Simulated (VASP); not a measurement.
# Na2N (P-3m1) in VASP: relaxation of cell and atoms with PBE

Aim: the relaxation of cell and atoms of Na2N with PBE.

All numbers are computed with VASP 6.6.1; they aren't measurements. Logs are shortened: lines on timing, memory, paths and dates and some standing lists are left out, and cuts for length are marked.

## (1) The cell of the first run

It takes space group P-3m1 (No. 164, trigonal). The conventional cell has a = 3.324 Å, b = 3.324 Å, c = 5.855 Å, α = 90.00°, β = 90.00°, γ = 120.00°. Within 3.6 Å of Na (site symmetry 3m) lie 3 N at 2.40 Å and 12 Na at 3.32 to 3.53 Å. Within 3.4 Å of N (site symmetry -3m) lie 6 Na at 2.40 Å and 6 N at 3.32 Å.

The cell was generated, and may not be a known phase.

## (2) Relaxation of cell and atoms, PBE

INCAR

```
SYSTEM = Na2N
PREC = Accurate
ENCUT = 1330
EDIFF = 1E-7
ISMEAR = 0
SIGMA = 0.1
LREAL = .False.
LASPH = .True.
NELM = 120
ALGO = Normal
ISIF = 3
LWAVE = .False.
LCHARG = .False.
GGA = PE
IBRION = 2
NSW = 90
EDIFFG = -0.04
GGA_COMPAT = .False.
NELMIN = 4
```

KPOINTS

```
Automatic mesh
0
Gamma
  6 6 4
  0 0 0
```

POSCAR

```
Na2N
1.0
    3.3239531500      0.0000000000      0.0000000000
   -1.6619765700      2.8786278700      0.0000000000
    0.0000000000      0.0000000000      5.8549353300
Na N
2 1
Direct
    0.3333333300      0.6666666700      0.2473006500
    0.6666666700      0.3333333300      0.7526993500
    0.0000000000      0.0000000000      0.0000000000
```

Potentials or basis: VASP PAW PBE potentials, release 64 (Na_sv, N_h).

The run is started by

```sh
cat potpaw_PBE.64/Na_sv/POTCAR potpaw_PBE.64/N_h/POTCAR > POTCAR
mpirun -np 1 vasp_std > vasp.out
```

OUTCAR:

```text
SYSTEM = Na2N
   PREC = Accurate
   ENCUT = 1330
   EDIFF = 1E-7
   ISMEAR = 0
   LREAL = .False.
   LASPH = .True.
   NELM = 120
   ISIF = 3
   GGA = PE
   IBRION = 2
   NSW = 90
   EDIFFG = -0.04
   NELMIN = 4

 ion  position               nearest neighbor table
   1  0.333  0.667  0.247-
   2  0.667  0.333  0.753-
   3  0.000  0.000  0.000-

  LATTYP: Found a hexagonal cell.
 ALAT       =     3.3239531500
 C/A-ratio  =     1.7614373807

  Lattice vectors:

 A1 = (   3.3239531500,   0.0000000000,   0.0000000000)
 A2 = (  -1.6619765700,   2.8786278700,   0.0000000000)
 A3 = (   0.0000000000,   0.0000000000,   5.8549353300)

Analysis of symmetry for initial positions (statically):
=====================================================================
 Subroutine PRICEL returns:
 Original cell was already a primitive cell.

 Routine SETGRP: Setting up the symmetry group for a
 hexagonal supercell.

 Subroutine GETGRP returns: Found 12 space group operations
 (whereof 12 operations were pure point group operations)
 out of a pool of 24 trial point group operations.

The static configuration has the point symmetry D_3d.

Analysis of symmetry for dynamics (positions and initial velocities):
=====================================================================
 Subroutine PRICEL returns:
 Original cell was already a primitive cell.

 Routine SETGRP: Setting up the symmetry group for a
 hexagonal supercell.

 Subroutine GETGRP returns: Found 12 space group operations
 (whereof 12 operations were pure point group operations)
 out of a pool of 24 trial point group operations.

The dynamic configuration has the point symmetry D_3d.

 Subroutine INISYM returns: Found 12 space group operations
 (whereof 12 operations are pure point group operations),
 and found     1 'primitive' translations

----------------------------------------------------------------------------------------

                                     Primitive cell

  volume of cell :      56.0225

  direct lattice vectors                    reciprocal lattice vectors
     3.323953150  0.000000000  0.000000000     0.300846599  0.173693864  0.000000000
    -1.661976570  2.878627870  0.000000000     0.000000000  0.347387730  0.000000000
     0.000000000  0.000000000  5.854935330     0.000000000  0.000000000  0.170796079

  length of vectors
     3.323953150  3.323953148  5.854935330     0.347387729  0.347387730  0.170796079

  position of ions in fractional coordinates (direct lattice)
     0.333333330  0.666666670  0.247300650
     0.666666670  0.333333330  0.752699350
     0.000000000  0.000000000  0.000000000

  ion indices of the primitive-cell ions
   primitive index   ion index
                 1           1
                 2           2
                 3           3

----------------------------------------------------------------------------------------

 KPOINTS: Automatic mesh

Automatic generation of k-mesh.
 Grid dimensions read from file:
 generate k-points for:    6    6    4

 Generating k-lattice:

  Cartesian coordinates                     Fractional coordinates (reciprocal lattice)
     0.050141100  0.028948977  0.000000000     0.166666667  0.000000000  0.000000000
     0.000000000  0.057897955  0.000000000     0.000000000  0.166666667  0.000000000
     0.000000000  0.000000000  0.042699020     0.000000000  0.000000000  0.250000000

  Length of vectors
     0.057897955  0.057897955  0.042699020

  Shift w.r.t. Gamma in fractional coordinates (k-lattice)
     0.000000000  0.000000000  0.000000000

 Subroutine IBZKPT returns following result:
 ===========================================

 Found     24 irreducible k-points:

 Following reciprocal coordinates:
            Coordinates               Weight
  0.000000  0.000000  0.000000      1.000000
  0.166667 -0.000000  0.000000      6.000000
  0.333333  0.000000  0.000000      6.000000
  0.500000 -0.000000  0.000000      3.000000
  0.166667  0.166667  0.000000      6.000000
  0.333333  0.166667  0.000000     12.000000
[... 16 lines left out ...]
  0.333333  0.166667  0.500000     12.000000
  0.333333  0.333333  0.500000      2.000000
   k-points           NKPTS =     24   k-points in BZ     NKDIM =     24   number of bands    NBANDS=     15
   number of dos      NEDOS =    301   number of ions     NIONS =      3
   total plane-waves  NPLWV = 112000
   dimension x,y,z NGX =    40 NGY =   40 NGZ =   70
   dimension x,y,z NGXF=    80 NGYF=   80 NGZF=  140
   ions per type =               2   1
   NGX,Y,Z   is equivalent  to a cutoff of  20.01, 20.01, 19.88 a.u.
   NGXF,Y,Z  is equivalent  to a cutoff of  40.01, 40.01, 39.75 a.u.
 SYSTEM =  Na2N
   PREC   = accura    normal or accurate (medium, high low for compatibility)
   ISTART =      0    job   : 0-new  1-cont  2-samecut
   ICHARG =      2    charge: 1-file 2-atom 10-const
   ISPIN  =      1    spin polarized calculation?
   LNONCOLLINEAR =      F non collinear calculations
   LSORBIT =      F    spin-orbit coupling
   LASPH  =      T    aspherical Exc in radial PAW
   ENCUT  = 1330.0 eV  97.75 Ry    9.89 a.u.   9.88  9.88 17.41*2*pi/ulx,y,z
   NELM   =    120;   NELMIN=  4; NELMDL= -5     # of ELM steps
   EDIFF  = 0.1E-06   stopping-criterion for ELM
   LREAL  =      F    real-space projection
   EDIFFG = -.4E-01   stopping-criterion for IOM
   NSW    =     90    number of steps for IOM
   IBRION =      2    ionic relax: 0-MD 1-quasi-New 2-CG
   NFREE  =      1    steps in history (QN), initial steepest desc. (CG)
   ISIF   =      3    stress and relaxation
   ISYM   =      2    0-nonsym 1-usesym 2-fastsym
   POTIM  = 0.5000    time-step for ionic-motion
   TEBEG  =    0.0;   TEEND  =   0.0 temperature during run
   PSTRESS=    0.0 pullay stress
   NELECT =      23.0000    total number of electrons
   NUPDOWN=      -1.0000    fix difference up-down
   EMIN   =  10.00;   EMAX   =-10.00  energy-range for DOS
   EFERMI =   0.00;   METHOD = LEGACY
   ISMEAR =     0;   SIGMA  =   0.10  broadening in eV -4-tet -1-fermi 0-gaus
   EFERMI_NEDOS =   21; number of points for ismear=-14 and -15
   IALGO  =     38    algorithm
   IMIX   =      4    mixing-type and parameters
     AMIX     =   0.40;   BMIX     =  1.00
     AMIX_MAG =   1.60;   BMIX_MAG =  1.00
  volume/ion in A,a.u.               =      18.67       126.02
  Fermi-wavevector in a.u.,A,eV,Ry     =   1.216737  2.299299 20.142720  1.480448
  Thomas-Fermi vector in A             =   2.352081
   LORBIT       =      0    0 simple, 1 ext, 2 COOP (PROOUT), +10 PAW based schemes
   GGA     = PE    functional components
   LHFCALC =     F    Hartree Fock is set to
   AEXX    =    0.0000 exact exchange contribution
   IVDW    =     0    specifies the selected vdW correction
   LEPSILON=     F    determine dielectric tensor
   LRPA    =     F    only Hartree local field effects (RPA)
 conjugate gradient relaxation of ions
 non-spin polarized calculation
 Gauss-broadening in eV      SIGMA  =   0.10
  energy-cutoff  :     1330.00
  volume of cell :       56.02
 maximum number of plane-waves:      6196
   NGX = 19   NGY = 19   NGZ = 35

--------------------------------------- Ionic step        1  -------------------------------------------

 number of electron      23.0000001 magnetization

 Free energy of the ion-electron system (eV)
  ---------------------------------------------------
  ext. energy  EPLUGINS =         0.00000000
  ---------------------------------------------------
  free energy    TOTEN  =        -8.64982738 eV

  energy without entropy =       -8.63328631  energy(sigma->0) =       -8.64155684

------------------------ aborting loop because EDIFF is reached ----------------------------------------

  FORCE on cell =-STRESS in cart. coord.  units (eV):
  Direction    XX          YY          ZZ          XY          YZ          ZX
  --------------------------------------------------------------------------------------
  -------------------------------------------------------------------------------------
  Total        1.2920196      1.2920196     -1.1958415      0.0000000      0.0000000     -0.0000000
  in kB       36.9502323     36.9502323    -34.1996519      0.0000001      0.0000000     -0.0000000
  external PRESSURE =      13.2336042 kB  Pullay stress =       0.0000000 kB

 VOLUME and BASIS-vectors are now :
 -----------------------------------------------------------------------------
  energy-cutoff  :     1330.00
  volume of cell :       56.02
      direct lattice vectors                 reciprocal lattice vectors
     3.323953150  0.000000000  0.000000000     0.300846599  0.173693864  0.000000000
    -1.661976570  2.878627870  0.000000000     0.000000000  0.347387730  0.000000000
     0.000000000  0.000000000  5.854935330     0.000000000  0.000000000  0.170796079

 POSITION                                       TOTAL-FORCE (eV/Angst)
 -----------------------------------------------------------------------------------
     -0.00000      1.91909      1.44793         0.000000      0.000000     -0.784528
      1.66198      0.95954      4.40701        -0.000000      0.000000      0.784528
      0.00000      0.00000      0.00000         0.000000      0.000000      0.000000
 -----------------------------------------------------------------------------------
    total drift:                                0.000000     -0.000000      0.000000

  FREE ENERGIE OF THE ION-ELECTRON SYSTEM (eV)
  ---------------------------------------------------
  free  energy   TOTEN  =        -8.6498273778 eV
[... 165 lines left out ...]
 VOLUME and BASIS-vectors are now :
 -----------------------------------------------------------------------------
  energy-cutoff  :     1330.00
  volume of cell :       62.53
      direct lattice vectors                 reciprocal lattice vectors
     3.727140814  0.000000001 -0.000000000     0.268302179  0.154904334  0.000000000
    -1.863570401  3.227798629 -0.000000000    -0.000000000  0.309808670 -0.000000000
    -0.000000000  0.000000000  5.197612136     0.000000000  0.000000000  0.192396041

 POSITION                                       TOTAL-FORCE (eV/Angst)
 -----------------------------------------------------------------------------------
     -0.00000      2.15187      1.10244         0.000000     -0.000000     -0.099491
      1.86357      1.07593      4.09517        -0.000000      0.000000      0.099491
      0.00000      0.00000     -0.00000         0.000000     -0.000000      0.000000
 -----------------------------------------------------------------------------------
    total drift:                                0.000000     -0.000000     -0.000000

  FREE ENERGIE OF THE ION-ELECTRON SYSTEM (eV)
  ---------------------------------------------------
  free  energy   TOTEN  =        -9.0390210754 eV

  energy  without entropy=       -9.0145098271  energy(sigma->0) =       -9.02676545

--------------------------------------- Ionic step        7  -------------------------------------------

 number of electron      23.0000002 magnetization

 Free energy of the ion-electron system (eV)
  ---------------------------------------------------
  ext. energy  EPLUGINS =         0.00000000
  ---------------------------------------------------
  free energy    TOTEN  =        -9.04160831 eV

  energy without entropy =       -9.01733250  energy(sigma->0) =       -9.02947041

 E-fermi :   0.5257     XC(G=0):  -7.5563

 val. band max:        0.5237088387   @ k =   0.1667   0.1667   0.5000
 cond. band min:       0.5283630095   @ k =   0.5000  -0.0000   0.2500
 fundamental gap:      0.0046541708
 Fermi energy:         0.5257064799

 k-point     1 :       0.0000    0.0000    0.0000
  band No.  band energies     occupation
      1     -50.2429      2.00000
      2     -50.2275      2.00000
      3     -22.2877      2.00000
      4     -22.1638      2.00000
      5     -22.1351      2.00000
      6     -22.1351      2.00000
      7     -22.1039      2.00000
      8     -22.1039      2.00000
      9     -11.0084      2.00000
     10      -0.2068      2.00000
     11       0.6245      0.16224
     12       0.8062      0.00007
     13       0.8062      0.00007
     14       7.4603      0.00000
     15       8.2075      0.00000

 k-point     2 :       0.1667   -0.0000    0.0000
  band No.  band energies     occupation
      1     -50.2416      2.00000
      2     -50.2280      2.00000
      3     -22.2806      2.00000
      4     -22.1767      2.00000
      5     -22.1411      2.00000
      6     -22.1383      2.00000
      7     -22.1124      2.00000
      8     -22.1022      2.00000
      9     -10.9206      2.00000
     10      -0.0517      2.00000
     11      -0.0304      2.00000
     12       0.7317      0.00357
     13       1.4364      0.00000
     14       7.8926      0.00000
     15       8.0891      0.00000
[... 407 lines left out ...]
 VOLUME and BASIS-vectors are now :
 -----------------------------------------------------------------------------
  energy-cutoff  :     1330.00
  volume of cell :       61.32
      direct lattice vectors                 reciprocal lattice vectors
     3.701133288  0.000000001 -0.000000000     0.270187513  0.155992833  0.000000000
    -1.850566638  3.205275451 -0.000000000    -0.000000000  0.311985667  0.000000000
    -0.000000000 -0.000000000  5.169362756     0.000000000  0.000000000  0.193447442

 POSITION                                       TOTAL-FORCE (eV/Angst)
 -----------------------------------------------------------------------------------
     -0.00000      2.13685      1.08490        -0.000000     -0.000000      0.001358
      1.85057      1.06843      4.08446         0.000000      0.000000     -0.001358
     -1.85057      3.20528     -0.00000         0.000000      0.000000      0.000000
 -----------------------------------------------------------------------------------
    total drift:                                0.000000      0.000000      0.000000

  FREE ENERGIE OF THE ION-ELECTRON SYSTEM (eV)
  ---------------------------------------------------
  free  energy   TOTEN  =        -9.0416083137 eV

  energy  without entropy=       -9.0173325008  energy(sigma->0) =       -9.02947041

 reached required accuracy - stopping structural energy minimisation
```

Run time: 4.3 min. Hardware: 1 thread of Intel Xeon Platinum 8488C (Sapphire Rapids), shared host; peak memory 0.37 GiB.

Results:

- Free energy: -9.0416 eV
- Relaxed volume: 20.44 Å³/atom
- Relaxed cell: a = 3.701 Å, b = 3.701 Å, c = 5.169 Å, α = 90.00°, β = 90.00°, γ = 120.00°
- Space group after relaxing (to 0.1 Å): P-3m1 (No. 164)
- Energy gained by relaxing: 130.6 meV/atom
- Ionic steps: 7
- Pressure after relaxing: 0.2 GPa
- Band gap on the k mesh: zero (an odd number of electrons rules out a gap without spin polarisation)

The path:
```
step  energy change (eV)  largest force (eV/Å)  pressure (GPa)  volume (Å³)
   1              0.0000                0.7845            1.32        56.02
   2             -0.1244                0.6539            1.08        57.25
   3             -0.3637                0.2498            0.24        60.67
   4             -0.2471                0.3098           -1.49        66.01
   5             -0.3882                0.0575           -0.65        62.89
   6             -0.3892                0.0995           -0.56        62.53
   7             -0.3918                0.0014            0.21        61.32
```

Final structure:
```yaml
crystal:
  lattice:
    - [3.70113, 0.00000, 0.00000]
    - [-1.85057, 3.20528, 0.00000]
    - [0.00000, 0.00000, 5.16936]
  atoms:
    - { symbol: Na, position: [0.33333, 0.66667, 0.20987] }
    - { symbol: Na, position: [0.66667, 0.33333, 0.79013] }
    - { symbol: N, position: [0.00000, 0.00000, 0.00000] }
```

Caveat: the k points lie up to 0.33 Å⁻¹ apart in the final cell, too coarse for converged energies and pressures of a metal.
